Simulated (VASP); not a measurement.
# BiSb in VASP: notebook

Runs on BiSb. Level: PBE+D3(BJ). Tasks: single point.

Program: VASP 6.6.1. These are calculated values, not measurements. Logs are shortened: lines on timing, memory, paths and dates and some standing lists are left out, and cuts for length are marked.

## Step 1: The cell of the first run

The cell holds a slab with vacuum, 2 atoms: a = 3.867 Å, b = 3.867 Å, c = 28.000 Å, α = 90.00°, β = 90.00°, γ = 120.00°.

## Step 2: Single point, PBE+D3(BJ)

Contents of INCAR:

```
PREC = Accurate ; ENCUT = 400
EDIFF = 1E-6 ; ISMEAR = 0
SIGMA = 0.02 ; LREAL = F
LASPH = T ; NELM = 120
ALGO = Normal ; ISIF = 2
LWAVE = F ; LCHARG = T
LDIPOL = T ; IDIPOL = 3
DIPOL = 0.5 0.5 0.500 ; GGA = PE
IVDW = 12 ; LELF = T
LVHAR = T ; LVACPOTAV = T
NBANDS = 17 ; GGA_COMPAT = F
NELMDL = -8
```

Contents of KPOINTS:

```
Automatic mesh
0
Gamma
  9 9 1
```

Contents of POSCAR:

```
BiSb
1.0
    3.8670000000      0.0000000000      0.0000000000
   -1.9335000000      3.3489202364      0.0000000000
    0.0000000000      0.0000000000     28.0000000000
Sb Bi
1 1
Direct
    0.3333333333      0.6666666667      0.5065000000
    0.6666666667      0.3333333333      0.4935000000
```

Potentials or basis: VASP PAW PBE potentials, release 64 (Sb, Bi_d).

On the command line:

```sh
> cat potpaw_PBE.64/Sb/POTCAR potpaw_PBE.64/Bi_d/POTCAR > POTCAR
> mpirun -np 1 vasp_std > vasp.out
```

OUTCAR:

```text
PREC = Accurate
   ENCUT = 400
   EDIFF = 1E-6
   ISMEAR = 0
   LREAL = F
   LASPH = T
   NELM = 120
   ISIF = 2
   GGA = PE
   IVDW = 12
   NELMDL = -8
 IVDW          = 12

 ion  position               nearest neighbor table
   1  0.333  0.667  0.507-   2 2.26   2 2.26   2 2.26
   2  0.667  0.333  0.493-   1 2.26   1 2.26   1 2.26

  LATTYP: Found a hexagonal cell.
 ALAT       =     3.8670000000
 C/A-ratio  =     7.2407551073

  Lattice vectors:

 A1 = (   3.8670000000,   0.0000000000,   0.0000000000)
 A2 = (  -1.9335000000,   3.3489202364,   0.0000000000)
 A3 = (   0.0000000000,   0.0000000000,  28.0000000000)

Analysis of symmetry for initial positions (statically):
=====================================================================
 Subroutine PRICEL returns:
 Original cell was already a primitive cell.

 Routine SETGRP: Setting up the symmetry group for a
 hexagonal supercell.

 Subroutine GETGRP returns: Found  6 space group operations
 (whereof  6 operations were pure point group operations)
 out of a pool of 24 trial point group operations.

The static configuration has the point symmetry C_3v.

Analysis of symmetry for dynamics (positions and initial velocities):
=====================================================================
 Subroutine PRICEL returns:
 Original cell was already a primitive cell.

 Routine SETGRP: Setting up the symmetry group for a
 hexagonal supercell.

 Subroutine GETGRP returns: Found  6 space group operations
 (whereof  6 operations were pure point group operations)
 out of a pool of 24 trial point group operations.

The dynamic configuration has the point symmetry C_3v.

 Subroutine INISYM returns: Found  6 space group operations
 (whereof  6 operations are pure point group operations),
 and found     1 'primitive' translations

----------------------------------------------------------------------------------------

                                     Primitive cell

  volume of cell :     362.6077

  direct lattice vectors                    reciprocal lattice vectors
     3.867000000  0.000000000  0.000000000     0.258598397  0.149301854  0.000000000
    -1.933500000  3.348920236  0.000000000     0.000000000  0.298603708  0.000000000
     0.000000000  0.000000000 28.000000000     0.000000000  0.000000000  0.035714286

  length of vectors
     3.867000000  3.867000000 28.000000000     0.298603708  0.298603708  0.035714286
[... 63 lines left out ...]
   LNONCOLLINEAR =      F non collinear calculations
   LSORBIT =      F    spin-orbit coupling
   LASPH  =      T    aspherical Exc in radial PAW
   ENCUT  =  400.0 eV  29.40 Ry    5.42 a.u.   6.31  6.31 45.66*2*pi/ulx,y,z
   NELM   =    120;   NELMIN=  2; NELMDL= -8     # of ELM steps
   EDIFF  = 0.1E-05   stopping-criterion for ELM
   LREAL  =      F    real-space projection
[... 7 lines left out ...]
   TEBEG  =    0.0;   TEEND  =   0.0 temperature during run
   PSTRESS=    0.0 pullay stress
   NELECT =      20.0000    total number of electrons
   NUPDOWN=      -1.0000    fix difference up-down
   EMIN   =  10.00;   EMAX   =-10.00  energy-range for DOS
   EFERMI =   0.00;   METHOD = LEGACY
   ISMEAR =     0;   SIGMA  =   0.02  broadening in eV -4-tet -1-fermi 0-gaus
   EFERMI_NEDOS =   21; number of points for ismear=-14 and -15
   IALGO  =     38    algorithm
   IMIX   =      4    mixing-type and parameters
     AMIX     =   0.40;   BMIX     =  1.00
     AMIX_MAG =   1.60;   BMIX_MAG =  1.00
  volume/ion in A,a.u.               =     181.30      1223.50
  Fermi-wavevector in a.u.,A,eV,Ry     =   0.623169  1.177619  5.283681  0.388340
  Thomas-Fermi vector in A             =   1.683282
   LORBIT       =      0    0 simple, 1 ext, 2 COOP (PROOUT), +10 PAW based schemes
   GGA     = PE    functional components
   LHFCALC =     F    Hartree Fock is set to
   AEXX    =    0.0000 exact exchange contribution
   IVDW    =    12    specifies the selected vdW correction
   LEPSILON=     F    determine dielectric tensor
   LRPA    =     F    only Hartree local field effects (RPA)
 non-spin polarized calculation
 Gauss-broadening in eV      SIGMA  =   0.02
  energy-cutoff  :      400.00
  volume of cell :      362.61
 maximum number of plane-waves:      6619
 NGX is ok and might be reduce to    28
   NGX = 13   NGY = 13   NGZ = 91

 dipolmoment           0.000000      0.000000     -0.000000 electrons x Angstroem

 number of electron      20.0000002 magnetization

 dipolmoment           0.000000      0.000000      0.011885 electrons x Angstroem

 Free energy of the ion-electron system (eV)
  ---------------------------------------------------
  ext. energy  EPLUGINS =         0.00000000
  ---------------------------------------------------
  free energy    TOTEN  =         2.74576227 eV

  energy without entropy =        2.74799686  energy(sigma->0) =        2.74687957

 E-fermi :  -1.0300     XC(G=0):  -1.8727

 val. band max:       -1.1863731329   @ k =   0.4444   0.1111   0.0000
 cond. band min:      -1.0279471586   @ k =   0.3333   0.0000   0.0000
 fundamental gap:      0.1584259742
 Fermi energy:        -1.0299916577

 k-point     1 :       0.0000    0.0000    0.0000
  band No.  band energies     occupation
      1     -26.7307      2.00000
      2     -26.7307      2.00000
      3     -26.2389      2.00000
      4     -26.0265      2.00000
      5     -26.0265      2.00000
      6     -18.6589      2.00000
[... 217 lines left out ...]
      4     -26.0572      2.00000
      5     -26.0471      2.00000
      6     -15.4552      2.00000
[... 9 lines left out ...]
     16       4.5466      0.00000
     17       5.5055      0.00000

------------------------ aborting loop because EDIFF is reached ----------------------------------------

 Edisp (eV)   -0.57031

 E8    (eV) :    -0.2922

  FORCE on cell =-STRESS in cart. coord.  units (eV):
  Direction    XX          YY          ZZ          XY          YZ          ZX
  --------------------------------------------------------------------------------------
  -------------------------------------------------------------------------------------
  Total      44.79470    44.79470     2.35620    -0.00000     0.00000     0.00000
  in kB     197.92481   197.92481    10.41086    -0.00000     0.00000     0.00000
  external pressure =      135.42 kB  Pullay stress =        0.00 kB

 VOLUME and BASIS-vectors are now :
 -----------------------------------------------------------------------------
  energy-cutoff  :      400.00
  volume of cell :      362.61
      direct lattice vectors                 reciprocal lattice vectors
     3.867000000  0.000000000  0.000000000     0.258598397  0.149301854  0.000000000
    -1.933500000  3.348920236  0.000000000     0.000000000  0.298603708  0.000000000
     0.000000000  0.000000000 28.000000000     0.000000000  0.000000000  0.035714286

 POSITION                                       TOTAL-FORCE (eV/Angst)
 -----------------------------------------------------------------------------------
     -0.00000      2.23261     14.18200        -0.000000     -0.000000      6.542153
      1.93350      1.11631     13.81800         0.000000      0.000000     -6.542153
 -----------------------------------------------------------------------------------
    total drift:                               -0.000000     -0.000000      0.000116

  FREE ENERGIE OF THE ION-ELECTRON SYSTEM (eV)
  ---------------------------------------------------
  free  energy   TOTEN  =         2.1754534865 eV

  energy  without entropy=        2.1776880796  energy(sigma->0) =        2.17657078

 vacuum level on the upper side and lower side of the slab         2.031         1.864
```

OSZICAR:

```text
N       E                     dE             d eps       ncg     rms          rms(c)
DAV:   1     0.137126070864E+03    0.13713E+03   -0.76428E+03   504   0.671E+02
DAV:   2     0.118155977773E+02   -0.12531E+03   -0.12262E+03   499   0.218E+02
DAV:   3     0.268289729647E+01   -0.91327E+01   -0.90194E+01   523   0.692E+01
[... 16 lines left out ...]
DAV:  20     0.274581162312E+01   -0.44056E-04   -0.19420E-06   397   0.406E-03    0.177E-03
DAV:  21     0.274578185428E+01   -0.29769E-04   -0.21565E-06   403   0.348E-03    0.554E-04
DAV:  22     0.274576944924E+01   -0.12405E-04   -0.60198E-07   373   0.238E-03    0.729E-04
DAV:  23     0.274576319895E+01   -0.62503E-05   -0.28470E-07   382   0.147E-03    0.369E-04
DAV:  24     0.274576226869E+01   -0.93025E-06   -0.10181E-08   410   0.674E-04
   1 F= 0.21754535E+01 E0= 0.21765708E+01  d E =-.223459E-02
```

stdout:

```text
POSCAR found type information on POSCAR SbBi
 POSCAR found :  2 types and       2 ions
 scaLAPACK will be used
 LDA part: xc-table for (Slater+PW92), standard interpolation
 POSCAR, INCAR and KPOINTS ok, starting setup
 FFT: planning ... GRIDC
 FFT: planning ... GRID_SOFT
 FFT: planning ... GRID
 WAVECAR not read
 entering main loop
 -----------------------------------------------------------------------------
|                                                                             |
|           W    W    AA    RRRRR   N    N  II  N    N   GGGG   !!!           |
|           W    W   A  A   R    R  NN   N  II  NN   N  G    G  !!!           |
|           W    W  A    A  R    R  N N  N  II  N N  N  G       !!!           |
|           W WW W  AAAAAA  RRRRR   N  N N  II  N  N N  G  GGG   !            |
|           WW  WW  A    A  R   R   N   NN  II  N   NN  G    G                |
|           W    W  A    A  R    R  N    N  II  N    N   GGGG   !!!           |
|                                                                             |
|     Did not find any points to average over, which means that no vacuum     |
|     field-free region was found. Please increase the size of  your cell     |
|     in the dimension of the dipole correction to obtain accurate            |
|     workfunction values.                                                    |
|                                                                             |
 -----------------------------------------------------------------------------
```

Wall time 86 s (1 thread of Intel Xeon (Emerald Rapids), shared host); peak memory 0.41 GiB.

What came out:

```yaml
Free_energy: 2.1755 eV
Largest_force: 6.542 eV/Å
Band_gap_on_the_k_mesh: zero (bands 10 and 11 overlap by 1.54 eV)
Dispersion_energy_per_atom: -0.285 eV
```

Forces in eV/Å, atoms in the order of the input:
```
Sb   0.000  0.000  6.542
Bi   0.000  0.000 -6.542
```

Caveat: spin-orbit coupling is left out, which moves the levels of the heavy elements.

## Step 3: Single point, PBE+D3(BJ)

This run uses another cell than the first one.

Contents of INCAR:

```
SYSTEM = BiSb
PREC = Accurate
ENCUT = 400
EDIFF = 1E-6
ISMEAR = 0
SIGMA = 0.02
LREAL = .False.
LASPH = .True.
NELM = 120
ALGO = Normal
ISIF = 2
LWAVE = .False.
LCHARG = .False.
LDIPOL = .True.
IDIPOL = 3
DIPOL = 0.5 0.5 0.500
GGA = PE
IVDW = 12
NBANDS = 17
GGA_COMPAT = .False.
NELMDL = -8
```

Contents of KPOINTS:

```
Automatic mesh
0
Gamma
  9 9 1
  0 0 0
```

Contents of POSCAR:

```
BiSb
1.0
    4.0280000000      0.0000000000      0.0000000000
   -2.0140000000      3.4883503264      0.0000000000
    0.0000000000      0.0000000000     28.0000000000
Sb Bi
1 1
Direct
    0.3333333333      0.6666666667      0.5454821429
    0.6666666667      0.3333333333      0.4545178571
```

Potentials or basis: VASP PAW PBE potentials, release 64 (Sb, Bi_d).

On the command line:

```sh
> cat potpaw_PBE.64/Sb/POTCAR potpaw_PBE.64/Bi_d/POTCAR > POTCAR
> mpirun -np 1 vasp_std > vasp.out
```

It took 1.8 min on 1 thread of Intel Xeon 8481C, shared host; peak memory 0.42 GiB.

Results (log left out):

```yaml
Free_energy: -6.9791 eV
Largest_force: 1.549 eV/Å
Band_gap_on_the_k_mesh: zero (bands 10 and 11 overlap by 1.88 eV)
Dispersion_energy_per_atom: -0.241 eV
```

Forces in eV/Å, atoms in the order of the input:
```
Sb   0.000  0.000 -1.549
Bi   0.000  0.000  1.549
```

Levels at points of the mesh, in eV from the Fermi level:
| k point | band 7 | band 8 | band 9 | band 10 | band 11 | band 12 | band 13 | band 14 |
| --- | --- | --- | --- | --- | --- | --- | --- | --- |
| (0.00, 0.00, 0.00) | -8.98 | -2.38 | 0.84 | 1.32 | 1.32 | 2.51 | 2.51 | 3.50 |

Caveat: spin-orbit coupling is left out, which moves the levels of the heavy elements.

## Step 4: Single point, PBE+D3(BJ)

Contents of INCAR:

```
SYSTEM = BiSb
  PREC = Accurate
  ENCUT = 400
  EDIFF = 1E-6
  ISMEAR = 0
  SIGMA = 0.02
  LREAL = .FALSE.
  LASPH = .TRUE.
  NELM = 120
  ALGO = Normal
  ISIF = 2
  LWAVE = .FALSE.
  LCHARG = .FALSE.
  LDIPOL = .TRUE.
  IDIPOL = 3
  DIPOL = 0.5 0.5 0.500
  GGA = PE
  IVDW = 12
  NBANDS = 17
  GGA_COMPAT = .FALSE.
  NELMDL = -8
```

Contents of KPOINTS:

```
Automatic mesh
0
G
  9 9 1
  0 0 0
```

Contents of POSCAR:

```
BiSb
1.0
    3.8670000000      0.0000000000      0.0000000000
   -1.9335000000      3.3489202364      0.0000000000
    0.0000000000      0.0000000000     28.0000000000
Sb Bi
1 1
Direct
    0.3333333333      0.6666666667      0.5454821429
    0.6666666667      0.3333333333      0.4545178571
```

On the command line:

```sh
> cat potpaw_PBE.64/Sb/POTCAR potpaw_PBE.64/Bi_d/POTCAR > POTCAR
> mpirun -np 1 vasp_std > vasp.out
```

Wall time 3.3 min (1 thread of Intel Xeon 8481C, shared host); peak memory 0.4 GiB.

Results (log left out):

* Free energy: -7.3271 eV
* Largest force: 0.876 eV/Å
* Band gap on the k mesh: zero (bands 10 and 11 overlap by 2.55 eV)
* Dispersion energy per atom: -0.254 eV

Forces on the atoms (eV/Å):
```
Sb   0.000  0.000 -0.876
Bi   0.000  0.000  0.876
```

Levels at points of the mesh, in eV from the Fermi level:
| k point | band 8 | band 9 | band 10 | band 11 | band 12 | band 13 |
| --- | --- | --- | --- | --- | --- | --- |
| (0.00, 0.00, 0.00) | -2.65 | 0.93 | 1.81 | 1.81 | 3.06 | 3.06 |

Caveat: spin-orbit coupling is left out, which moves the levels of the heavy elements.

## Step 5: Single point, PBE+D3(BJ)

This run uses another cell than the first one.

Contents of INCAR:

```
SYSTEM = BiSb
ALGO     = Normal         ! electronic algorithm
DIPOL    = 0.5 0.5 0.500
EDIFF    = 1E-6           ! SCF threshold, eV
ENCUT    = 400            ! plane-wave cutoff, eV
GGA      = PE             ! functional
GGA_COMPAT= .False.      
IDIPOL   = 3            
ISIF     = 2              ! what is computed and relaxed
ISMEAR   = 0              ! smearing method
IVDW     = 12             ! dispersion correction
LASPH    = .True.         ! aspherical terms in the spheres
LCHARG   = .True.         ! write CHGCAR
LDIPOL   = .True.       
LELF     = .True.         ! ELF
LREAL    = .False.        ! projectors in reciprocal space
LVACPOTAV= .True.       
LVHAR    = .True.       
LWAVE    = .False.        ! write WAVECAR
NBANDS   = 17             ! bands
NELM     = 120            ! most SCF steps
NELMDL   = -8           
PREC     = Accurate       ! precision mode
SIGMA    = 0.02           ! smearing width, eV
```

Contents of KPOINTS:

```
k-points
0
Gamma
  9 9 1
  0 0 0
```

Contents of POSCAR:

```
BiSb
1.0
    4.4310000000      0.0000000000      0.0000000000
   -2.2155000000      3.8373585642      0.0000000000
    0.0000000000      0.0000000000     28.0000000000
Sb Bi
1 1
Direct
    0.3333333333      0.6666666667      0.5130000000
    0.6666666667      0.3333333333      0.4870000000
```

On the command line:

```sh
> cat potpaw_PBE.64/Sb/POTCAR potpaw_PBE.64/Bi_d/POTCAR > POTCAR
> mpirun -np 1 vasp_std > vasp.out
```

Wall time 2 min (1 thread of Intel Xeon 8481C, shared host); peak memory 0.43 GiB.

It converged, with:

| Property | Result |
| --- | --- |
| Free energy | -6.2537 eV |
| Largest force | 2.731 eV/Å |
| Band gap on the k mesh | zero (bands 10 and 11 overlap by 0.21 eV) |
| Dispersion energy per atom | -0.210 eV |

Forces in eV/Å, atoms in the order of the input:
```
Sb   0.000  0.000  2.731
Bi   0.000  0.000 -2.731
```

Levels at points of the mesh, in eV from the Fermi level:
| k point | band 7 | band 8 | band 9 | band 10 | band 11 | band 12 | band 13 | band 14 |
| --- | --- | --- | --- | --- | --- | --- | --- | --- |
| (0.00, 0.00, 0.00) | -5.89 | -2.51 | -2.51 | -2.19 | 1.22 | 1.80 | 1.80 | 3.68 |

Caveat: spin-orbit coupling is left out, which moves the levels of the heavy elements.

## Step 6: The runs side by side

```csv
cell,gap on the mesh (eV),largest force (eV/Å)
"a = 3.867, b = 3.867, c = 28.000 Å, angles 90.0, 90.0, 120.0°, 2 atoms, atomic positions A",none,6.54
"a = 4.028, b = 4.028, c = 28.000 Å, angles 90.0, 90.0, 120.0°, 2 atoms, atomic positions B",none,1.55
"a = 3.867, b = 3.867, c = 28.000 Å, angles 90.0, 90.0, 120.0°, 2 atoms, atomic positions B",none,0.88
"a = 4.431, b = 4.431, c = 28.000 Å, angles 90.0, 90.0, 120.0°, 2 atoms, atomic positions C",none,2.73
```

Alike in all rows: task single point; level PBE+D3(BJ); potentials or basis VASP PAW PBE potentials, release 64 (Sb, Bi_d); no spin polarisation; k mesh 9 × 9 × 1; cutoff (eV) 400; smearing gaussian 0.02 eV.

Caveats: spin-orbit coupling is left out, which moves the levels of the heavy elements.

Total energies depend on the potentials used, so only differences within one code and one set of settings carry meaning.

The gap in the log of VASP goes by the Fermi energy; the results here count the filled bands.